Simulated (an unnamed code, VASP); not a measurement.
## MgO in VASP and in the unnamed code

File INCAR:

```
PREC = Accurate
ENCUT = 520
EDIFF = 1E-7
ISMEAR = 0
SIGMA = 0.05
LREAL = False
LASPH = True
NELM = 60
ALGO = Normal
ISIF = 2
LWAVE = False
LCHARG = True
GGA = CA
LELF = True
LVHAR = True
NBANDS = 26
```

Contents of KPOINTS:

```
regular mesh
0
Gamma
  6 6 6
```

Contents of POSCAR:

```
MgO
1.0
    4.1607146133      0.0000000000      0.0000000000
    0.0000000000     -4.1607146133      0.0000000000
    0.0000000000      0.0000000000     -4.1607146133
Mg O
4 4
Direct
   -0.0883731667      1.0883731667      1.0000000000
    0.5000000000      0.5000000000      1.0000000000
    0.5000000000      1.0000000000      0.5000000000
    0.0000000000      0.5000000000      0.5000000000
    0.5000000000      0.0000000000      0.0000000000
    0.0000000000      0.5000000000      0.0000000000
    0.0000000000      0.0000000000      0.5000000000
    0.5000000000      0.5000000000      0.5000000000
```

Input for the unnamed code:

```yaml
crystal:
  lattice:
    - [4.1607146133, 0.0, 0.0]
    - [0.0, -4.1607146133, 0.0]
    - [0.0, 0.0, -4.1607146133]
  atoms:
    - { symbol: Mg, position: [-0.0883731667, 1.0883731667, 1.0] }
    - { symbol: Mg, position: [0.5, 0.5, 1.0] }
    - { symbol: Mg, position: [0.5, 1.0, 0.5] }
    - { symbol: Mg, position: [0.0, 0.5, 0.5] }
    - { symbol: O, position: [0.5, 0.0, 0.0] }
    - { symbol: O, position: [0.0, 0.5, 0.0] }
    - { symbol: O, position: [0.0, 0.0, 0.5] }
    - { symbol: O, position: [0.5, 0.5, 0.5] }
basis:
  ecutwfc: 420
kpoints:
  mp_grid: { grid: [6, 6, 6] }
hamiltonian:
  xc: lda
  pseudopotentials: { kind: paw, paw: { folder: soft_1 } }
scf:
  occupations: { method: gaussian, width: 0.05 }
output:
  forces: true
  stress: true
  eigenvalues: true
```

Alike in both runs: task single point; functional LDA; k mesh 6 × 6 × 6; occupations gaussian, width 0.05 eV; no spin polarisation.

|  | VASP | unnamed code |
| --- | --- | --- |
| version | VASP 6.6.1 | unnamed code |
| potentials or method | VASP PAW LDA potentials, release 64 (Mg, O), cutoff 520 eV | scalar-relativistic, plane waves, PAW |
| valence electrons in the cell | 32 | 64 |

The unnamed code gave:

- gap on the k mesh at the Fermi level (eV): 4.96
- least direct gap on the mesh (eV): 4.96
- pressure (GPa): 8.9
- traceless stress, the component that is largest in VASP (GPa): -8.30
- rms of the force components (eV/Å): 1.669

Q: Estimate VASP's values.

A: gap on the k mesh at the Fermi level (eV): 4.96; least direct gap on the mesh (eV): 4.96; pressure (GPa): 7.5; traceless stress, the component that is largest in VASP (GPa): -8.71; rms of the force components (eV/Å): 1.735.

LDA's correlation is that of Perdew and Zunger in VASP and of Perdew and Wang (1992) in the unnamed code. Atom by atom the forces differ by 0.069 eV/Å (rms over components). VASP's potentials hold 32 valence electrons a cell and the unnamed code's 64, so a difference there can come from the potentials and not from the codes.

How long it took:

|  | VASP | unnamed code |
| --- | --- | --- |
| wall time | not given | 13 s |
| run on | 1 core | 2 threads |
| processor | Intel Xeon Platinum 8488C (Sapphire Rapids) | Arm Neoverse N1 |
| launch command | `mpirun -np 1 vasp_std > vasp.out` | `dft run input.yaml --threads 2 --pin off --max-ram 4096MiB --backend cpu --events-out ev --progress --plain --runs-dir out` |

Each time is that of a single run on a host shared with other jobs, which can slow it. A run may also have computed things that aren't shown. The unnamed code was a development build. These times show the scale of the cost.
